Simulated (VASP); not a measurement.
# Mg (Fm-3m) in VASP: further runs

The runs below take Mg through single point, relaxation of cell and atoms, with PBE.

Everything below comes from runs of VASP 6.6.1. Logs are shortened: lines on timing, memory, paths and dates and some standing lists are left out, and cuts for length are marked.

## 1. The cell of the first run

It takes space group Fm-3m (No. 225, cubic). The conventional cell has a = 4.520 Å, b = 4.520 Å, c = 4.520 Å, α = 90.00°, β = 90.00°, γ = 90.00°. Within 4.2 Å of Mg (site symmetry m-3m) lie 12 Mg at 3.20 Å.

## 2. Single point, PBE

Input file INCAR:

```
SYSTEM = Mg
PREC = Accurate
ENCUT = 520
EDIFF = 1E-6
ISMEAR = 0
SIGMA = 0.1
LREAL = .FALSE.
LASPH = .TRUE.
NELM = 80
ALGO = Fast
ISIF = 2
LWAVE = .FALSE.
LCHARG = .FALSE.
GGA = PE
NBANDS = 7
```

Input file KPOINTS:

```
Automatic mesh
0
G
  16 16 16
  0 0 0
```

Input file POSCAR:

```
Mg
1.0
    0.0000000000      2.2601413364      2.2601413364
    2.2601413364      0.0000000000      2.2601413364
    2.2601413364      2.2601413364      0.0000000000
Mg
1
Direct
    0.0000000000      0.0000000000      0.0000000000
```

Potentials or basis: VASP PAW PBE potentials, release 64 (Mg).

Started as:

```bash
cat potpaw_PBE.64/Mg/POTCAR > POTCAR
mpirun -np 1 vasp_std > vasp.out
```

OUTCAR:

```text
SYSTEM = Mg
   PREC = Accurate
   ENCUT = 520
   EDIFF = 1E-6
   ISMEAR = 0
   LREAL = .FALSE.
   LASPH = .TRUE.
   NELM = 80
   ISIF = 2
   GGA = PE

 ion  position               nearest neighbor table
   1  0.000  0.000  0.000-

  LATTYP: Found a face centered cubic cell.
 ALAT       =     4.5202826728

  Lattice vectors:

 A1 = (   0.0000000000,   2.2601413364,   2.2601413364)
 A2 = (   2.2601413364,   0.0000000000,   2.2601413364)
 A3 = (   2.2601413364,   2.2601413364,   0.0000000000)

Analysis of symmetry for initial positions (statically):
=====================================================================
 Subroutine PRICEL returns:
 Original cell was already a primitive cell.

 Routine SETGRP: Setting up the symmetry group for a
 face centered cubic supercell.

 Subroutine GETGRP returns: Found 48 space group operations
 (whereof 48 operations were pure point group operations)
 out of a pool of 48 trial point group operations.

The static configuration has the point symmetry O_h .

Analysis of symmetry for dynamics (positions and initial velocities):
=====================================================================
 Subroutine PRICEL returns:
 Original cell was already a primitive cell.

 Routine SETGRP: Setting up the symmetry group for a
 face centered cubic supercell.

 Subroutine GETGRP returns: Found 48 space group operations
 (whereof 48 operations were pure point group operations)
 out of a pool of 48 trial point group operations.

The dynamic configuration has the point symmetry O_h .

 Subroutine INISYM returns: Found 48 space group operations
 (whereof 48 operations are pure point group operations),
 and found     1 'primitive' translations

----------------------------------------------------------------------------------------

                                     Primitive cell

  volume of cell :      23.0907

  direct lattice vectors                    reciprocal lattice vectors
     0.000000000  2.260141336  2.260141336    -0.221225103  0.221225103  0.221225103
     2.260141336  0.000000000  2.260141336     0.221225103 -0.221225103  0.221225103
     2.260141336  2.260141336  0.000000000     0.221225103  0.221225103 -0.221225103

  length of vectors
     3.196322531  3.196322531  3.196322531     0.383173118  0.383173118  0.383173118

  position of ions in fractional coordinates (direct lattice)
     0.000000000  0.000000000  0.000000000

  ion indices of the primitive-cell ions
   primitive index   ion index
                 1           1

----------------------------------------------------------------------------------------

 KPOINTS: Automatic mesh

Automatic generation of k-mesh.
 Grid dimensions read from file:
 generate k-points for:   16   16   16

 Generating k-lattice:

  Cartesian coordinates                     Fractional coordinates (reciprocal lattice)
    -0.013826569  0.013826569  0.013826569     0.062500000  0.000000000  0.000000000
     0.013826569 -0.013826569  0.013826569     0.000000000  0.062500000  0.000000000
     0.013826569  0.013826569 -0.013826569     0.000000000  0.000000000  0.062500000

  Length of vectors
     0.023948320  0.023948320  0.023948320

  Shift w.r.t. Gamma in fractional coordinates (k-lattice)
     0.000000000  0.000000000  0.000000000

 Subroutine IBZKPT returns following result:
 ===========================================

 Found    145 irreducible k-points:

 Following reciprocal coordinates:
            Coordinates               Weight
  0.000000  0.000000  0.000000      1.000000
  0.062500  0.000000  0.000000      8.000000
  0.125000  0.000000  0.000000      8.000000
  0.187500  0.000000  0.000000      8.000000
  0.250000  0.000000  0.000000      8.000000
  0.312500  0.000000  0.000000      8.000000
[... 16 lines left out ...]
 -0.125000  0.062500  0.000000     24.000000
 -0.062500  0.062500  0.000000     12.000000
 [... further k-points ...]
   k-points           NKPTS =    145   k-points in BZ     NKDIM =    145   number of bands    NBANDS=      7
   number of dos      NEDOS =    301   number of ions     NIONS =      1
   total plane-waves  NPLWV =  13824
   dimension x,y,z NGX =    24 NGY =   24 NGZ =   24
   dimension x,y,z NGXF=    48 NGYF=   48 NGZF=   48
   ions per type =               1
   NGX,Y,Z   is equivalent  to a cutoff of  12.48, 12.48, 12.48 a.u.
   NGXF,Y,Z  is equivalent  to a cutoff of  24.97, 24.97, 24.97 a.u.
 SYSTEM =  Mg
   PREC   = accura    normal or accurate (medium, high low for compatibility)
   ISTART =      0    job   : 0-new  1-cont  2-samecut
   ICHARG =      2    charge: 1-file 2-atom 10-const
   ISPIN  =      1    spin polarized calculation?
   LNONCOLLINEAR =      F non collinear calculations
   LSORBIT =      F    spin-orbit coupling
   LASPH  =      T    aspherical Exc in radial PAW
   ENCUT  =  520.0 eV  38.22 Ry    6.18 a.u.   5.94  5.94  5.94*2*pi/ulx,y,z
   NELM   =     80;   NELMIN=  2; NELMDL= -5     # of ELM steps
   EDIFF  = 0.1E-05   stopping-criterion for ELM
   LREAL  =      F    real-space projection
   EDIFFG = 0.1E-04   stopping-criterion for IOM
   NSW    =      0    number of steps for IOM
   IBRION =     -1    ionic relax: 0-MD 1-quasi-New 2-CG
   NFREE  =      0    steps in history (QN), initial steepest desc. (CG)
   ISIF   =      2    stress and relaxation
   ISYM   =      2    0-nonsym 1-usesym 2-fastsym
   POTIM  = 0.5000    time-step for ionic-motion
   TEBEG  =    0.0;   TEEND  =   0.0 temperature during run
   PSTRESS=    0.0 pullay stress
   NELECT =       2.0000    total number of electrons
   NUPDOWN=      -1.0000    fix difference up-down
   EMIN   =  10.00;   EMAX   =-10.00  energy-range for DOS
   EFERMI =   0.00;   METHOD = LEGACY
   ISMEAR =     0;   SIGMA  =   0.10  broadening in eV -4-tet -1-fermi 0-gaus
   EFERMI_NEDOS =   21; number of points for ismear=-14 and -15
   IALGO  =     68    algorithm
   IMIX   =      4    mixing-type and parameters
     AMIX     =   0.40;   BMIX     =  1.00
     AMIX_MAG =   1.60;   BMIX_MAG =  1.00
  volume/ion in A,a.u.               =      23.09       155.82
  Fermi-wavevector in a.u.,A,eV,Ry     =   0.724335  1.368794  7.138441  0.524661
  Thomas-Fermi vector in A             =   1.814778
   LORBIT       =      0    0 simple, 1 ext, 2 COOP (PROOUT), +10 PAW based schemes
   GGA     = PE    functional components
   LHFCALC =     F    Hartree Fock is set to
   AEXX    =    0.0000 exact exchange contribution
   IVDW    =     0    specifies the selected vdW correction
   LEPSILON=     F    determine dielectric tensor
   LRPA    =     F    only Hartree local field effects (RPA)
 non-spin polarized calculation
 RMM-DIIS sequential band-by-band and
 Gauss-broadening in eV      SIGMA  =   0.10
  energy-cutoff  :      520.00
  volume of cell :       23.09
 maximum number of plane-waves:       636
   NGX = 11   NGY = 11   NGZ = 11

 number of electron       2.0000000 magnetization

 Free energy of the ion-electron system (eV)
  ---------------------------------------------------
  ext. energy  EPLUGINS =         0.00000000
  ---------------------------------------------------
  free energy    TOTEN  =        -1.49298973 eV

  energy without entropy =       -1.49018919  energy(sigma->0) =       -1.49158946

 E-fermi :   2.5809     XC(G=0):  -8.4738

 val. band max:        2.5381708346   @ k =  -0.3750   0.1875   0.0625
 cond. band min:       2.5815576169   @ k =  -0.4375   0.4375   0.0000
 fundamental gap:      0.0433867823
 Fermi energy:         2.5808654168

 k-point     1 :       0.0000    0.0000    0.0000
  band No.  band energies     occupation
      1      -4.3043      2.00000
      2      14.9149      0.00000
      3      14.9149      0.00000
      4      14.9149      0.00000
      5      16.8156      0.00000
      6      16.8156      0.00000
      7      16.8156      0.00000

 k-point     2 :       0.0625    0.0000    0.0000
  band No.  band energies     occupation
      1      -4.2177      2.00000
      2      13.5186      0.00000
      3      14.7059      0.00000
      4      14.7059      0.00000
      5      16.8594      0.00000
      6      17.1708      0.00000
      7      17.1708      0.00000

 k-point     3 :       0.1250    0.0000    0.0000
  band No.  band energies     occupation
      1      -3.9586      2.00000
      2      11.4737      0.00000
      3      14.3220      0.00000
      4      14.3220      0.00000
      5      16.5967      0.00000
      6      17.9898      0.00000
      7      17.9898      0.00000

 k-point     4 :       0.1875    0.0000    0.0000
  band No.  band energies     occupation
      1      -3.5282      2.00000
      2       9.4494      0.00000
      3      13.9802      0.00000
      4      13.9802      0.00000
      5      16.2990      0.00000
      6      17.9965      0.00000
      7      17.9965      0.00000

 k-point     5 :       0.2500    0.0000    0.0000
  band No.  band energies     occupation
      1      -2.9288      2.00000
      2       7.5214      0.00000
      3      13.7434      0.00000
      4      13.7434      0.00000
      5      16.0665      0.00000
      6      16.9878      0.00000
      7      16.9878      0.00000
[... 161 lines left out ...]
 k-point    22 :      -0.1875    0.0625    0.0000
  band No.  band energies     occupation
      1      -3.2708      2.00000
      2       8.8415      0.00000
      3      12.3098      0.00000
      4      14.9362      0.00000
      5      16.6823      0.00000
      6      16.8502      0.00000
      7      17.8835      0.00000

 k-point    23 :      -0.1250    0.0625    0.0000
  band No.  band energies     occupation
      1      -3.7575      2.00000
      2      10.7963      0.00000
      3      12.6997      0.00000
      4      15.1379      0.00000
      5      17.1025      0.00000
      6      17.5195      0.00000
      7      17.7949      0.00000

 k-point    24 :      -0.0625    0.0625    0.0000
  band No.  band energies     occupation
      1      -4.0737      2.00000
      2      12.6005      0.00000
      3      13.4021      0.00000
      4      15.1391      0.00000
      5      16.9834      0.00000
      6      17.1791      0.00000
      7      17.7893      0.00000

 [... further k-points ...]

------------------------ aborting loop because EDIFF is reached ----------------------------------------

  FORCE on cell =-STRESS in cart. coord.  units (eV):
  Direction    XX          YY          ZZ          XY          YZ          ZX
  --------------------------------------------------------------------------------------
  -------------------------------------------------------------------------------------
  Total       -0.0099036     -0.0099036     -0.0099036     -0.0000000      0.0000000      0.0000000
  in kB       -0.6871776     -0.6871776     -0.6871776     -0.0000000      0.0000000      0.0000000
  external PRESSURE =      -0.6871776 kB  Pullay stress =       0.0000000 kB

 VOLUME and BASIS-vectors are now :
 -----------------------------------------------------------------------------
  energy-cutoff  :      520.00
  volume of cell :       23.09
      direct lattice vectors                 reciprocal lattice vectors
     0.000000000  2.260141336  2.260141336    -0.221225103  0.221225103  0.221225103
     2.260141336  0.000000000  2.260141336     0.221225103 -0.221225103  0.221225103
     2.260141336  2.260141336  0.000000000     0.221225103  0.221225103 -0.221225103

 POSITION                                       TOTAL-FORCE (eV/Angst)
 -----------------------------------------------------------------------------------
      0.00000      0.00000      0.00000         0.000000      0.000000      0.000000
 -----------------------------------------------------------------------------------
    total drift:                               -0.000000      0.000000     -0.000000

  FREE ENERGIE OF THE ION-ELECTRON SYSTEM (eV)
  ---------------------------------------------------
  free  energy   TOTEN  =        -1.4929897319 eV

  energy  without entropy=       -1.4901891909  energy(sigma->0) =       -1.49158946
```

It took 22 s on 1 thread of AMD EPYC 7R43 (Zen 3), shared host; peak memory 0.12 GiB.

What came out:

* Free energy: -1.4930 eV
* Pressure: -0.1 GPa
* Band gap on the k mesh: zero (band 1 reaches 4.03 eV, above the bottom of band 2 at 1.31 eV)

Levels at points of the mesh, in eV from the Fermi level:
```csv
k point,band 1,band 2,band 3,band 4,band 5,band 6
"(0.00, 0.00, 0.00)",-6.89,12.33,12.33,12.33,14.23,14.23
"(0.50, 0.00, 0.00)",-1.68,-1.28,11.25,11.25,12.04,12.04
"(0.50, 0.50, 0.00)",-0.21,0.80,6.09,6.93,6.93,9.74
```

## 3. Relaxation of cell and atoms, PBE

Input file INCAR:

```
PREC = Accurate
ENCUT = 600
EDIFF = 1E-6
ISMEAR = 0
SIGMA = 0.1
LREAL = F
LASPH = T
NELM = 80
ALGO = Fast
ISIF = 3
LWAVE = F
LCHARG = F
GGA = PE
IBRION = 2
NSW = 80
EDIFFG = -0.01
```

Input file KPOINTS:

```
regular mesh
0
Gamma
  16 16 16
```

POSCAR is that of step 2.

Potentials or basis: VASP PAW PBE potentials, release 64 (Mg).

Started as:

```bash
cat potpaw_PBE.64/Mg/POTCAR > POTCAR
mpirun -np 1 vasp_std > vasp.out
```

It took 23 s on 1 thread of AMD EPYC 7R43 (Zen 3), shared host; peak memory 0.13 GiB.

It converged, with:

```yaml
Free_energy: -1.4930 eV
Pressure_after_relaxing: -0.1 GPa
Band_gap_on_the_k_mesh: zero (band 1 reaches 4.03 eV, above the bottom of band 2 at 1.31 eV)
```

Final structure:
```
Mg
1.0
     0.00000    2.26014    2.26014
     2.26014    0.00000    2.26014
     2.26014    2.26014    0.00000
Mg
1
Direct
  0.00000 0.00000 0.00000
```

Levels at points of the mesh, in eV from the Fermi level:
```tsv
k point	band 1	band 2	band 3	band 4
(0.00, 0.00, 0.00)	-6.89	12.33	12.33	12.33
(0.50, 0.00, 0.00)	-1.68	-1.28	11.25	11.25
(0.50, 0.50, 0.00)	-0.21	0.80	6.09	6.93
```

Caveat: the relaxation stopped at its first step, so nothing moved.
